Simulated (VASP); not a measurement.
A run of VASP 6.6.1 is set up as follows.

The input INCAR:

```
PREC     = Accurate       # precision mode
ENCUT    = 600            # plane-wave cutoff, eV
EDIFF    = 1E-6           # SCF threshold, eV
ISMEAR   = 0              # smearing method
SIGMA    = 0.1            # smearing width, eV
LREAL    = F              # projectors in reciprocal space
LASPH    = T              # aspherical terms in the spheres
NELM     = 120            # most SCF steps
ALGO     = Normal         # electronic algorithm
ISIF     = 2              # what is computed and relaxed
LWAVE    = F              # write WAVECAR
LCHARG   = F              # write CHGCAR
GGA      = PE             # functional
NBANDS   = 34             # bands
GGA_COMPAT= F
```

Contents of KPOINTS:

```
regular mesh
0
Gamma
  10 10 10
```

File POSCAR:

```
ZnC3
1.0
    0.0000000000      3.4049907393      3.4049907393
    3.4049907393      0.0000000000      3.4049907393
    3.4049907393      3.4049907393      0.0000000000
Zn C
2 6
Direct
    0.5000000000      0.5000000000      0.5000000000
    0.7500000000      0.7500000000      0.7500000000
    0.1250000000      0.1250000000      0.1250000000
    0.1250000000      0.1250000000      0.6250000000
    0.1250000000      0.6250000000      0.1250000000
    0.6250000000      0.1250000000      0.1250000000
    0.2500000000      0.2500000000      0.2500000000
    0.0000000000      0.0000000000      0.0000000000
```

Potentials or basis: VASP PAW PBE potentials, release 64 (Zn, C).

The run is started by

```sh
$ cat potpaw_PBE.64/Zn/POTCAR potpaw_PBE.64/C/POTCAR > POTCAR
$ mpirun -np 1 vasp_std > vasp.out
```

Q: What does it give for the pressure?

A: 0.0 GPa.

Q: Predict the band gap on the k mesh.

A: Zero (bands 24 and 25 overlap by 0.11 eV).

Cost: the PBE single point behind this (8 atoms in its input) needed 3.6 min of wall time on one MPI rank of Intel Xeon 8481C. The host was shared, so the time is rough.
